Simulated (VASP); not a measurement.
# CaSe (Pm-3m) in VASP: a series of runs, part 2 of 2

VASP 6.6.1.

### Step 4. Single point, HSE06

File POSCAR:

```
CaSe
1.0
    3.6347849122      0.0000000000      0.0000000000
    0.0000000000      3.6347849122      0.0000000000
    0.0000000000      0.0000000000      3.6347849122
Ca Se
1 1
Direct
    0.0000000000      0.0000000000      0.0000000000
    0.5000000000      0.5000000000      0.5000000000
```

File INCAR.step1:

```
SYSTEM = CaSe
PREC     = Accurate       ! precision mode
ENCUT    = 520            ! plane-wave cutoff, eV
EDIFF    = 1E-5           ! SCF threshold, eV
ISMEAR   = 1              ! smearing method
SIGMA    = 0.5            ! smearing width, eV
LREAL    = .False.        ! projectors in reciprocal space
LASPH    = .True.         ! aspherical terms in the spheres
NELM     = 100            ! most SCF steps
ALGO     = Normal         ! electronic algorithm
ISIF     = 2              ! what is computed and relaxed
LWAVE    = .True.         ! write WAVECAR
LCHARG   = .False.        ! write CHGCAR
GGA      = PE             ! functional
NBANDS   = 15             ! bands
```

File INCAR.step2:

```
SYSTEM = CaSe
PREC     = Accurate       ! precision mode
ENCUT    = 520            ! plane-wave cutoff, eV
EDIFF    = 1E-7           ! SCF threshold, eV
ISMEAR   = 1              ! smearing method
SIGMA    = 0.5            ! smearing width, eV
LREAL    = .False.        ! projectors in reciprocal space
LASPH    = .True.         ! aspherical terms in the spheres
NELM     = 100            ! most SCF steps
ALGO     = Normal         ! electronic algorithm
ISIF     = 2              ! what is computed and relaxed
LWAVE    = .False.        ! write WAVECAR
LCHARG   = .False.        ! write CHGCAR
GGA      = PE             ! functional
LHFCALC  = .True.         ! exact exchange
HFSCREEN = 0.2079         ! screening, 1/A
PRECFOCK = Normal       
ISTART   = 1            
NBANDS   = 15             ! bands
```

File KPOINTS:

```
Automatic mesh
0
Gamma
  4 4 4
  0 0 0
```

Potentials or basis: VASP PAW PBE potentials, release 64 (Ca_sv, Se).

Launch:

```console
$ cat potpaw_PBE.64/Ca_sv/POTCAR potpaw_PBE.64/Se/POTCAR > POTCAR
$ cp INCAR.step1 INCAR
$ mpirun -np 1 vasp_std > vasp.out
$ cp INCAR.step2 INCAR
$ mpirun -np 1 vasp_std > vasp.out
```

OUTCAR:

```text
SYSTEM = CaSe
   PREC = Accurate
   ENCUT = 520
   EDIFF = 1E-7
   ISMEAR = 1
   LREAL = .False.
   LASPH = .True.
   NELM = 100
   ISIF = 2
   GGA = PE
   LHFCALC = .True.
   HFSCREEN = 0.2079
   PRECFOCK = Normal
   ISTART = 1

 ion  position               nearest neighbor table
   1  0.000  0.000  0.000-
   2  0.500  0.500  0.500-

  LATTYP: Found a simple cubic cell.
 ALAT       =     3.6347849122

  Lattice vectors:
[... 357 lines left out ...]
     14      11.1537     -0.00000
     15      11.1537     -0.00000

------------------------ aborting loop because EDIFF is reached ----------------------------------------

  FORCE on cell =-STRESS in cart. coord.  units (eV):
  Direction    XX          YY          ZZ          XY          YZ          ZX
  --------------------------------------------------------------------------------------
  -------------------------------------------------------------------------------------
  Total        0.1329900      0.1329900      0.1329900     -0.0000000     -0.0000000      0.0000000
  in kB        4.4370410      4.4370410      4.4370410     -0.0000000     -0.0000000      0.0000000
  external PRESSURE =       4.4370410 kB  Pullay stress =       0.0000000 kB

 VOLUME and BASIS-vectors are now :
 -----------------------------------------------------------------------------
  energy-cutoff  :      520.00
  volume of cell :       48.02
      direct lattice vectors                 reciprocal lattice vectors
     3.634784912  0.000000000  0.000000000     0.275119443  0.000000000  0.000000000
     0.000000000  3.634784912  0.000000000     0.000000000  0.275119443  0.000000000
     0.000000000  0.000000000  3.634784912     0.000000000  0.000000000  0.275119443

 POSITION                                       TOTAL-FORCE (eV/Angst)
 -----------------------------------------------------------------------------------
      0.00000      0.00000      0.00000         0.000000      0.000000      0.000000
      1.81739      1.81739      1.81739         0.000000      0.000000      0.000000
 -----------------------------------------------------------------------------------
    total drift:                                0.000001      0.000001      0.000001

  FREE ENERGIE OF THE ION-ELECTRON SYSTEM (eV)
  ---------------------------------------------------
  free  energy   TOTEN  =        -9.8900229355 eV

  energy  without entropy=       -9.8951872277  energy(sigma->0) =       -9.89174437
```

It took 21 min on 1 thread of Oxide Virtual Turin-like, shared host; peak memory 0.24 GiB.

Results:

```
Free energy            : -9.8900 eV
Pressure               : 0.4 GPa
Band gap on the k mesh : 1.54 eV
```

Caveat: the k points lie up to 0.43 Å⁻¹ apart; the structure was generated, so it needn't be the stable form of CaSe; the PAW data sets were made with another functional, which shifts forces and pressure a little. A k mesh can miss the band edges.

### Step 5. The runs side by side

```tsv
level	smearing	share of exact exchange	screening parameter	gap on the mesh (eV)	pressure (GPa)
PBE-based global hybrid with 50 % exact exchange	gaussian 0.01 eV	0.5	-	3.87	-0.4
PBE-based screened hybrid with 30 % exact exchange	gaussian 0.01 eV	0.3	0.2078 1/Å	1.71	0.3
HSE06	methfessel-paxton 0.5 eV	0.25	0.2079 1/Å	1.54	0.4
```

Alike in all rows: task single point; potentials or basis VASP PAW PBE potentials, release 64 (Ca_sv, Se); no spin polarisation; cell as given; k mesh 4 × 4 × 4; cutoff (eV) 520.

Caveats: all runs use coarse meshes; the structure was generated, so it needn't be the stable form of CaSe; the PAW data sets were made with another functional, which shifts forces and pressure a little.

Absolute energies hang on the potentials; compare differences alone.
